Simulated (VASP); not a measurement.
Mg: electric field gradients with LDA

Crystal: Mg.

```
Mg
1.0
     0.00000    2.22181    2.24426
     2.22181    0.00000    2.24426
     2.22181    2.22181    0.00000
Mg
1
Cartesian
  0.0000 0.0000 0.0000
```

This cell differs from its parent crystal: equal xx and yy strain of -1 %.

| Item | Value |
| --- | --- |
| Program | VASP 6.6.1 |
| Task | electric field gradients |
| Functional | LDA |
| Potentials or basis | VASP PAW LDA potentials, release 64 (Mg) |
| Cutoff | 520 eV |
| k mesh | 16 × 16 × 16 |
| Occupations | fermi-dirac, width 0.03 eV |
| Spin | no spin polarisation |
| Dipole correction | no |
| Further INCAR settings | ALGO = Normal; EDIFF = 1e-08; NBANDS = 7 |

| Property | Result |
| --- | --- |
| Pressure | -1.0 GPa |
| Band gap on the k mesh | zero (bands 1 and 2 overlap by 2.81 eV) |
| Largest electric field gradient by atom | Mg -0.5 V/Å² |

Stress tensor (GPa, compression positive):
```
-1.02  0.00  0.00
 0.00 -1.02  0.00
 0.00  0.00 -0.85
```

Levels at points of the mesh, in eV from the Fermi level:
| k point | band 1 | band 2 | band 3 | band 4 | band 5 | band 6 |
| --- | --- | --- | --- | --- | --- | --- |
| (0.00, 0.00, 0.00) | -7.05 | 12.49 | 12.56 | 12.56 | 14.52 | 14.52 |
| (0.50, 0.00, 0.00) | -1.72 | -1.31 | 11.35 | 11.54 | 12.16 | 12.38 |
| (0.50, 0.50, 0.00) | -0.29 | 0.72 | 6.27 | 7.18 | 7.18 | 10.09 |
| (0.50, 0.00, 0.50) | -0.16 | 0.87 | 6.17 | 7.01 | 7.05 | 9.95 |

Electric field gradients, principal values (V/Å²):
| atom | least | middle | greatest (by size) |
| --- | --- | --- | --- |
| 1 Mg | 0.269 | 0.269 | -0.537 |

It took 14 s on 1 thread of Intel Xeon 8481C, on a shared host, peak memory 0.17 GiB.

Caveat: the cell differs from its parent crystal (equal xx and yy strain of -1 %); without QUAD_EFG the Cq values of the log hold for a quadrupole moment of 1 mb, not for the nuclei.
